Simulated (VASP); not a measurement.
# CuRu14 (a cell with a defect) in VASP: single point with PBE

Aim: the single point of CuRu14 (a cell with a defect) with PBE.

All numbers are computed with VASP 6.6.1; they aren't measurements. Logs are shortened: lines on timing, memory, paths and dates and some standing lists are left out, and cuts for length are marked.

## Step 1: The cell of the first run

The cell holds a defect, 15 atoms: a = 5.445 Å, b = 5.445 Å, c = 8.574 Å, α = 90.00°, β = 90.00°, γ = 120.00°.

## Step 2: Single point, PBE

Contents of INCAR:

```
PREC = Accurate ; ENCUT = 520
EDIFF = 1E-6 ; ISMEAR = 1
SIGMA = 0.1 ; LREAL = False
LASPH = True ; NELM = 120
ALGO = Normal ; ISIF = 2
LWAVE = False ; LCHARG = False
GGA = PE ; NBANDS = 116
GGA_COMPAT = False
```

Contents of KPOINTS:

```
Automatic mesh
0
Gamma
  4 4 2
```

Contents of POSCAR:

```
CuRu14
1.0
    5.4453429800      0.0000000600      0.0000000000
   -2.7226715400      4.7158053200      0.0000000000
    0.0000000000      0.0000000000      8.5740128100
Ru Cu
14 1
Direct
    0.1716793452      0.3289217609      0.1195579039
    0.3314011875      0.1691225413      0.8736718927
    0.1778750576      0.8445791798      0.1266062956
    0.3291088743      0.6545492807      0.3683976301
    0.1799625857      0.8474804870      0.6156558332
    0.3308387780      0.6679493250      0.8744832981
    0.6559732849      0.3226057603      0.1265431979
    0.8461755072      0.1714973147      0.3683752369
    0.6530434820      0.3204803545      0.6156852243
    0.8326777681      0.1697542404      0.8744803823
    0.6689784218      0.8316566723      0.1229873367
    0.8369821927      0.6631229955      0.3698803664
    0.6692333206      0.8314524654      0.6166417192
    0.8377203433      0.6628282420      0.8656342327
    0.1670162100      0.3336250933      0.6206540762
```

Potentials or basis: VASP PAW PBE potentials, release 64 (Ru_pv, Cu).

The run is started by

```console
cat potpaw_PBE.64/Ru_pv/POTCAR potpaw_PBE.64/Cu/POTCAR > POTCAR
mpirun -np 1 vasp_std > vasp.out
```

OUTCAR:

```text
PREC = Accurate
   ENCUT = 520
   EDIFF = 1E-6
   ISMEAR = 1
   LREAL = False
   LASPH = True
   NELM = 120
   ISIF = 2
   GGA = PE

 ion  position               nearest neighbor table
   1  0.172  0.329  0.120-   2 2.59   8 2.63   4 2.63  10 2.64   6 2.64   3 2.66   7 2.66  11 2.72
                            11 2.72   7 2.79   3 2.79
   2  0.331  0.169  0.874-   1 2.59   7 2.65   3 2.65  15 2.67   9 2.68   5 2.68  10 2.72   6 2.72
                            14 2.72  14 2.72   6 2.73  10 2.73
   3  0.178  0.845  0.127-   7 2.60   4 2.63  12 2.63   2 2.65   1 2.66   6 2.66  11 2.71  11 2.74
                            14 2.75   1 2.79   7 2.84
   4  0.329  0.655  0.368-   3 2.63   1 2.63   8 2.63  15 2.64  11 2.65  13 2.67   5 2.67  12 2.70
                            12 2.74   8 2.82
   5  0.180  0.847  0.616-   9 2.58  12 2.66   4 2.67   2 2.68  15 2.68  14 2.68  13 2.71   6 2.71
                            13 2.74  15 2.76   9 2.87
   6  0.331  0.668  0.874-   1 2.64  11 2.66   3 2.66  14 2.67  15 2.69   5 2.71  10 2.71   2 2.72
                            13 2.73   2 2.73  10 2.73  14 2.78
   7  0.656  0.323  0.127-   3 2.60   8 2.63  12 2.63   2 2.65   1 2.66  10 2.66  11 2.71  11 2.74
                            14 2.75   1 2.79   3 2.84
   8  0.846  0.171  0.368-   7 2.63   1 2.63   4 2.63  15 2.64  11 2.65  13 2.67   9 2.67  12 2.70
                            12 2.74   4 2.82
   9  0.653  0.320  0.616-   5 2.58  12 2.66   8 2.67   2 2.68  15 2.68  14 2.68  13 2.71  10 2.71
                            13 2.74  15 2.76   5 2.87
  10  0.833  0.170  0.874-   1 2.64  11 2.66   7 2.66  14 2.67  15 2.69   9 2.71   6 2.71   2 2.72
                            13 2.73   2 2.73   6 2.73  14 2.78
  11  0.669  0.832  0.123-   8 2.65   4 2.65  12 2.65  10 2.66   6 2.66   7 2.71   3 2.71  14 2.72
                             1 2.72   1 2.72   3 2.74   7 2.74
  12  0.837  0.663  0.370-   7 2.63   3 2.63  13 2.64  11 2.65   9 2.66   5 2.66   8 2.70   4 2.70
                             4 2.74   8 2.74
  13  0.669  0.831  0.617-  12 2.64  14 2.66   8 2.67   4 2.67   9 2.71   5 2.71  15 2.72  15 2.72
                            10 2.73   6 2.73   5 2.74   9 2.74
  14  0.838  0.663  0.866-  13 2.66  10 2.67   6 2.67   5 2.68   9 2.68  11 2.72   2 2.72   2 2.72
                             7 2.75   3 2.75   6 2.78  10 2.78
  15  0.167  0.334  0.621-   8 2.64   4 2.64   2 2.67   9 2.68   5 2.68   6 2.69  10 2.69  13 2.72
                            13 2.72   5 2.76   9 2.76

  LATTYP: Found a hexagonal cell.
 ALAT       =     5.4453429800
 C/A-ratio  =     1.5745588187

  Lattice vectors:

 A1 = (   5.4453429800,   0.0000000600,   0.0000000000)
 A2 = (  -2.7226715400,   4.7158053200,   0.0000000000)
 A3 = (   0.0000000000,   0.0000000000,   8.5740128100)

Analysis of symmetry for initial positions (statically):
=====================================================================
 Subroutine PRICEL returns:
 Original cell was already a primitive cell.

 Routine SETGRP: Setting up the symmetry group for a
 hexagonal supercell.

 Subroutine GETGRP returns: Found  1 space group operations
 (whereof  1 operations were pure point group operations)
 out of a pool of 24 trial point group operations.

The static configuration has the point symmetry C_1 .

Analysis of symmetry for dynamics (positions and initial velocities):
=====================================================================
 Subroutine PRICEL returns:
 Original cell was already a primitive cell.

 Routine SETGRP: Setting up the symmetry group for a
 hexagonal supercell.

 Subroutine GETGRP returns: Found  1 space group operations
 (whereof  1 operations were pure point group operations)
 out of a pool of 24 trial point group operations.

The dynamic configuration has the point symmetry C_1 .

 Subroutine INISYM returns: Found  1 space group operations
 (whereof  1 operations are pure point group operations),
 and found     1 'primitive' translations

----------------------------------------------------------------------------------------

                                     Primitive cell

  volume of cell :     220.1736

  direct lattice vectors                    reciprocal lattice vectors
     5.445342980  0.000000060  0.000000000     0.183643160  0.106026431  0.000000000
    -2.722671540  4.715805320  0.000000000    -0.000000002  0.212052858  0.000000000
     0.000000000  0.000000000  8.574012810     0.000000000  0.000000000  0.116631503

  length of vectors
[... 56 lines left out ...]
     0.000000000  0.000000000  0.000000000

 Subroutine IBZKPT returns following result:
 ===========================================

 Found     20 irreducible k-points:

 Following reciprocal coordinates:
            Coordinates               Weight
  0.000000  0.000000  0.000000      1.000000
  0.250000  0.000000  0.000000      2.000000
 -0.000000  0.250000  0.000000      2.000000
 -0.250000  0.250000  0.000000      2.000000
  0.500000  0.000000  0.000000      1.000000
 -0.000000  0.500000  0.000000      1.000000
[... 12 lines left out ...]
 -0.250000  0.500000  0.500000      2.000000
  0.500000  0.250000  0.500000      2.000000
   k-points           NKPTS =     20   k-points in BZ     NKDIM =     20   number of bands    NBANDS=    116
   number of dos      NEDOS =    301   number of ions     NIONS =     15
   total plane-waves  NPLWV = 102400
   dimension x,y,z NGX =    40 NGY =   40 NGZ =   64
   dimension x,y,z NGXF=    80 NGYF=   80 NGZF=  128
   ions per type =              14   1
   NGX,Y,Z   is equivalent  to a cutoff of  12.21, 12.21, 12.41 a.u.
   NGXF,Y,Z  is equivalent  to a cutoff of  24.42, 24.42, 24.82 a.u.
 SYSTEM =  unknown system
   PREC   = accura    normal or accurate (medium, high low for compatibility)
   ISTART =      0    job   : 0-new  1-cont  2-samecut
   ICHARG =      2    charge: 1-file 2-atom 10-const
   ISPIN  =      1    spin polarized calculation?
   LNONCOLLINEAR =      F non collinear calculations
   LSORBIT =      F    spin-orbit coupling
   LASPH  =      T    aspherical Exc in radial PAW
   ENCUT  =  520.0 eV  38.22 Ry    6.18 a.u.  10.12 10.12 15.94*2*pi/ulx,y,z
   NELM   =    120;   NELMIN=  2; NELMDL= -5     # of ELM steps
   EDIFF  = 0.1E-05   stopping-criterion for ELM
   LREAL  =      F    real-space projection
   EDIFFG = 0.1E-04   stopping-criterion for IOM
   NSW    =      0    number of steps for IOM
   IBRION =     -1    ionic relax: 0-MD 1-quasi-New 2-CG
   NFREE  =      0    steps in history (QN), initial steepest desc. (CG)
   ISIF   =      2    stress and relaxation
   ISYM   =      2    0-nonsym 1-usesym 2-fastsym
   POTIM  = 0.5000    time-step for ionic-motion
   TEBEG  =    0.0;   TEEND  =   0.0 temperature during run
   PSTRESS=    0.0 pullay stress
   NELECT =     207.0000    total number of electrons
   NUPDOWN=      -1.0000    fix difference up-down
   EMIN   =  10.00;   EMAX   =-10.00  energy-range for DOS
   EFERMI =   0.00;   METHOD = LEGACY
   ISMEAR =     1;   SIGMA  =   0.10  broadening in eV -4-tet -1-fermi 0-gaus
   EFERMI_NEDOS =   21; number of points for ismear=-14 and -15
   IALGO  =     38    algorithm
   IMIX   =      4    mixing-type and parameters
     AMIX     =   0.40;   BMIX     =  1.00
     AMIX_MAG =   1.60;   BMIX_MAG =  1.00
  volume/ion in A,a.u.               =      14.68        99.05
  Fermi-wavevector in a.u.,A,eV,Ry     =   1.603774  3.030694 34.995428  2.572091
  Thomas-Fermi vector in A             =   2.700384
   LORBIT       =      0    0 simple, 1 ext, 2 COOP (PROOUT), +10 PAW based schemes
   GGA     = PE    functional components
   LHFCALC =     F    Hartree Fock is set to
   AEXX    =    0.0000 exact exchange contribution
   IVDW    =     0    specifies the selected vdW correction
   LEPSILON=     F    determine dielectric tensor
   LRPA    =     F    only Hartree local field effects (RPA)
 non-spin polarized calculation
 Methfessel and Paxton  Order N= 1 SIGMA  =   0.10
  energy-cutoff  :      520.00
  volume of cell :      220.17
 maximum number of plane-waves:      5996
   NGX = 21   NGY = 21   NGZ = 31

 number of electron     207.0000019 magnetization

 Free energy of the ion-electron system (eV)
  ---------------------------------------------------
  ext. energy  EPLUGINS =         0.00000000
  ---------------------------------------------------
  free energy    TOTEN  =      -129.20573172 eV

  energy without entropy =     -129.20283103  energy(sigma->0) =     -129.20476482

 E-fermi :  11.0556     XC(G=0): -13.4259

 val. band max:       11.0498148513   @ k =  -0.2500   0.2500   0.5000
 cond. band min:      11.0709776540   @ k =   0.5000   0.5000   0.0000
 fundamental gap:      0.0211628027
 Fermi energy:        11.0556075887

 k-point     1 :       0.0000    0.0000    0.0000
  band No.  band energies     occupation
      1     -32.4315      2.00000
      2     -32.3808      2.00000
      3     -32.3658      2.00000
      4     -32.3650      2.00000
      5     -32.3260      2.00000
      6     -32.2907      2.00000
[... 2349 lines left out ...]
    114      11.9633     -0.00000
    115      12.0082     -0.00000
 [bands above 115 left out]

------------------------ aborting loop because EDIFF is reached ----------------------------------------

  FORCE on cell =-STRESS in cart. coord.  units (eV):
  Direction    XX          YY          ZZ          XY          YZ          ZX
  --------------------------------------------------------------------------------------
  -------------------------------------------------------------------------------------
  Total       -8.1455298     -8.6277045    -10.6921788     -0.4123691      0.4030459     -0.7021762
  in kB      -59.2740609    -62.7827895    -77.8057253     -3.0007615      2.9329178     -5.1096538
  external PRESSURE =     -66.6208586 kB  Pullay stress =       0.0000000 kB

 VOLUME and BASIS-vectors are now :
 -----------------------------------------------------------------------------
  energy-cutoff  :      520.00
  volume of cell :      220.17
      direct lattice vectors                 reciprocal lattice vectors
     5.445342980  0.000000060  0.000000000     0.183643160  0.106026431  0.000000000
    -2.722671540  4.715805320  0.000000000    -0.000000002  0.212052858  0.000000000
     0.000000000  0.000000000  8.574012810     0.000000000  0.000000000  0.116631503

 POSITION                                       TOTAL-FORCE (eV/Angst)
 -----------------------------------------------------------------------------------
      0.03931      1.55113      1.02509        -0.001755      0.000988      0.001884
      1.34413      0.79755      7.49087        -0.001202      0.001168     -0.000763
     -1.33092      3.98287      1.08552         0.000377      0.000124      0.003097
      0.00999      3.08673      3.15865        -0.000567     -0.000711     -0.005428
     -1.32745      3.99655      5.27864         0.002723     -0.003841      0.002225
     -0.01708      3.14992      7.49783         0.004767      0.001784      0.005124
      2.69365      1.52135      1.08498         0.000404     -0.000003      0.005418
      4.14079      0.80875      3.15845        -0.000678      0.001762     -0.004085
      2.68348      1.51132      5.27889         0.004491      0.000362      0.002045
      4.07203      0.80053      7.49781         0.000158     -0.004744      0.006163
      1.37849      3.92193      1.05450        -0.001762     -0.000535      0.004897
      2.75219      3.12716      3.17136         0.001378     -0.000084     -0.003170
      1.38043      3.92097      5.28709         0.003419     -0.001519     -0.004410
      2.75701      3.12577      7.42196        -0.007125      0.003205     -0.003642
      0.00111      1.57331      5.32150        -0.004628      0.002042     -0.009355
 -----------------------------------------------------------------------------------
    total drift:                               -0.000171     -0.000262      0.000678

  FREE ENERGIE OF THE ION-ELECTRON SYSTEM (eV)
  ---------------------------------------------------
  free  energy   TOTEN  =      -129.2057317211 eV

  energy  without entropy=     -129.2028310302  energy(sigma->0) =     -129.20476482
```

Wall time 39 min (1 thread of Intel Xeon 8259CL, shared host); peak memory 0.49 GiB.

What came out:

- Free energy: -129.2057 eV
- Pressure: -6.7 GPa
- Largest force: 0.011 eV/Å
- Band gap on the k mesh: zero (an odd number of electrons rules out a gap without spin polarisation)

Forces on the atoms (eV/Å):
```
Ru  -0.002  0.001  0.002
Ru  -0.001  0.001 -0.001
Ru   0.000  0.000  0.003
Ru  -0.001 -0.001 -0.005
Ru   0.003 -0.004  0.002
Ru   0.005  0.002  0.005
Ru   0.000  0.000  0.005
Ru  -0.001  0.002 -0.004
Ru   0.004  0.000  0.002
Ru   0.000 -0.005  0.006
Ru  -0.002 -0.001  0.005
Ru   0.001  0.000 -0.003
Ru   0.003 -0.002 -0.004
Ru  -0.007  0.003 -0.004
Cu  -0.005  0.002 -0.009
```

Stress tensor (GPa, compression positive):
```
-5.93 -0.30 -0.51
-0.30 -6.28  0.29
-0.51  0.29 -7.78
```

Caveat: the k points lie up to 0.37 Å⁻¹ apart, too coarse for converged energies and pressures of a metal.

The gap in the log of VASP goes by the Fermi energy; the results here count the filled bands.